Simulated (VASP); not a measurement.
A run of VASP 6.6.1 is set up as follows.

Contents of INCAR:

```
ALGO = Normal
EDIFF = 1E-6
ENCUT = 560
GGA_COMPAT = F
ISIF = 2
ISMEAR = -1
LASPH = T
LCHARG = F
LMAXMIX = 4
LORBIT = 11
LORBMOM = T
LREAL = F
LSORBIT = T
LWAVE = F
MAGMOM = 0 0 0 0 0 0
NBANDS = 44
NELM = 200
PREC = Accurate
SIGMA = 0.05
```

Contents of KPOINTS:

```
k-points
0
Gamma
  11 11 6
```

POSCAR

```
Ru
1.0
    2.6692306523      0.0000000000      0.0000000000
   -1.3346153261      2.3116215535      0.0000000000
    0.0000000000      0.0000000000      4.2240293924
Ru
2
Direct
    0.6666666667      0.3333333333      0.7500000000
    0.3333333333      0.6666666667      0.2500000000
```

Potentials or basis: VASP PAW LDA potentials, release 64 (Ru_sv).

The run is started by

```console
$ cat potpaw_LDA.64/Ru_sv/POTCAR > POTCAR
$ mpirun -np 1 vasp_ncl > vasp.out
```

**Question.** What does it give for the net moment?

**Answer.** 0.00 μB per cell.

**Question.** Predict the pressure.

**Answer.** 2.3 GPa.

Moments on the atoms (μB; x, y, z):
```
Ru  0.00 0.00 0.00
Ru  0.00 0.00 0.00
```

Run time: the LDA single point with spin-orbit coupling behind this (2 atoms in its input) took 74 s (wall time) on one MPI rank of Intel Xeon Platinum 8488C (Sapphire Rapids). The host was shared with other jobs, which can slow a run.
